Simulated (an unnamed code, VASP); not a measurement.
**Al8H: VASP beside the unnamed code**

```
Al H
1.0
     5.71430    0.00000    0.00000
     0.00000    8.08124    0.00000
     0.00000    0.00000   22.24380
Al H
16 2
Direct
  0.25000 0.25000 0.17983
  0.25000 0.75000 0.17983
  0.75000 0.25000 0.17983
  0.75000 0.75000 0.17983
  0.00000 0.00000 0.24405
  0.00000 0.50000 0.24405
  0.50000 0.00000 0.24405
  0.50000 0.50000 0.24405
  0.25000 0.25000 0.31027
  0.25000 0.75000 0.31027
  0.75000 0.25000 0.31027
  0.75000 0.75000 0.31027
  0.00000 0.00000 0.37061
  0.00000 0.50000 0.37061
  0.50000 0.00000 0.37061
  0.50000 0.50000 0.37061
  0.75000 0.92693 0.41961
  0.75000 0.07307 0.41961
```

Alike in both runs: task single point; functional PBE; k mesh 5 × 4 × 1; occupations gaussian, width 0.1 eV; no spin polarisation.

|  | VASP | unnamed code |
| --- | --- | --- |
| version | VASP 6.6.1 | unnamed code |
| potentials or method | VASP PAW PBE potentials, release 64 (Al, H) | scalar-relativistic, plane waves, PAW |
| plane-wave cutoff (eV) | 520 | 420 |
| valence electrons in the cell | 50 | 50 |

The unnamed code gave:

```
gap on the k mesh at the Fermi level (eV)  : none
rms of the force components (eV/Å)         : 0.195
work function, face that differs most (eV) : 4.05
```

Problem. What did VASP give for the same quantities?

Solution. gap on the k mesh at the Fermi level (eV): none; rms of the force components (eV/Å): 0.194; work function, face that differs most (eV): 4.06.

Atom by atom the forces differ by 0.002 eV/Å (rms over components). A gap of «none» marks a metal or a gap that the smearing closes.

Run times:

|  | VASP | unnamed code |
| --- | --- | --- |
| wall time | not given | 30 s |
| run on | 1 core | 1 thread |
| processor | virtual AMD Turin | Intel Xeon Platinum 8259CL (Skylake/Cascade Lake) |
| launch command | `mpirun -np 1 vasp_std > vasp.out` | `dft run input.yaml --threads 1 --pin off --max-ram 3072MiB --backend cpu --events-out ev --progress --plain --runs-dir out` |

Each time is that of a single run on a host shared with other jobs, which can slow it. A time includes anything else that the run computed. The unnamed code was a development build. These times show the scale of the cost.
